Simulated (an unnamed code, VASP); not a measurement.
## One calculation of B, two programs

```
B
1.0
     2.69616    0.00000    0.00000
     0.00000    2.69616    0.00000
     0.00000    0.00000    2.69616
B
3
Direct
  0.00000 0.50000 0.50000
  0.50000 0.00000 0.50000
  0.50000 0.50000 0.00000
```

Alike in both runs: functional PBE; k mesh 18 × 18 × 18; occupations gaussian, width 0.1 eV; no spin polarisation.

The unnamed code relaxed the structure, and its values are those at the end. VASP's run is a single point on that final structure, the one shown.

```csv
,VASP,unnamed code
version,VASP 6.6.1,unnamed code
potentials or method,"VASP PAW PBE potentials, release 64 (B)","scalar-relativistic, plane waves, PAW"
plane-wave cutoff (eV),520,420
valence electrons in the cell,9,9
```

```tsv
	VASP	unnamed code	unnamed code less VASP
gap on the k mesh at the Fermi level (eV)	none	none	-
pressure (GPa)	0.0	0.0	-0.02
```

A gap of «none» marks a metal or a gap that the smearing closes.

How long it took:

|  | unnamed code | VASP |
| --- | --- | --- |
| wall time | 11 s | not given |
| run on | 1 thread | 1 core |
| processor | Arm Neoverse N1 | Intel Xeon 8259CL |
| launch command | `dft run input.yaml --threads 1 --pin off --max-ram 2560MiB --backend cpu --events-out ev --progress --plain --runs-dir out` | `mpirun -np 1 vasp_std > vasp.out` |

Each time is that of a single run on a host shared with other jobs, which can slow it. The unnamed code's time covers its whole relaxation, of 2 steps. The unnamed code was a development build. These times show the scale of the cost.
